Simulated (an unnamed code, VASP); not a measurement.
## YAlC4N4 in VASP and in the unnamed code

```xyz
10
Lattice="6.0680 0.0000 0.0000 0.0000 6.0680 0.0000 0.0000 0.0000 6.0680" Properties=species:S:1:pos:R:3 pbc="T T T"
Y     3.0340    3.0340    3.0340
Al    0.0000    0.0000    0.0000
C     1.0825    1.0825    1.0825
C     1.0825    4.9854    4.9854
C     4.9854    1.0825    4.9854
C     4.9854    4.9854    1.0825
N     1.7580    1.7580    1.7580
N     1.7580    4.3099    4.3099
N     4.3099    1.7580    4.3099
N     4.3099    4.3099    1.7580
```

Alike in both runs: task single point; functional PBE; k mesh 4 × 4 × 4; occupations gaussian, width 0.1 eV; no spin polarisation.

|  | VASP | unnamed code |
| --- | --- | --- |
| version | VASP 6.6.1 | unnamed code |
| potentials or method | VASP PAW PBE potentials, release 64 (Y_sv, Al, C_h, N_h) | scalar-relativistic, plane waves, PAW |
| plane-wave cutoff (eV) | 1330 | 420 |
| valence electrons in the cell | 50 | 50 |

VASP gave:

```
gap on the k mesh at the Fermi level (eV) : none
pressure (GPa)                            : 5.9
rms of the force components (eV/Å)        : 0.405
```

Question: What did the unnamed code give for the same quantities?

Answer: gap on the k mesh at the Fermi level (eV): none; pressure (GPa): 6.0; rms of the force components (eV/Å): 0.397.

Atom by atom the forces differ by 0.013 eV/Å (rms over components). A gap of «none» marks a metal or a gap that the smearing closes.

Run times:

|  | VASP | unnamed code |
| --- | --- | --- |
| wall time | not given | 2.9 s |
| run on | 1 core | 1 thread |
| processor | AMD EPYC 7R13 (Zen 3) | AMD EPYC 9R45 (Zen 5) |
| launch command | `mpirun -np 1 vasp_std > vasp.out` | `dft run input.yaml --threads 1 --pin off --max-ram 2560MiB --backend cpu --events-out ev --progress --plain --runs-dir out` |

Each time is that of a single run on a shared host, so it is rough. A time includes anything else that the run computed. The unnamed code was a development build. These times show the scale of the cost.
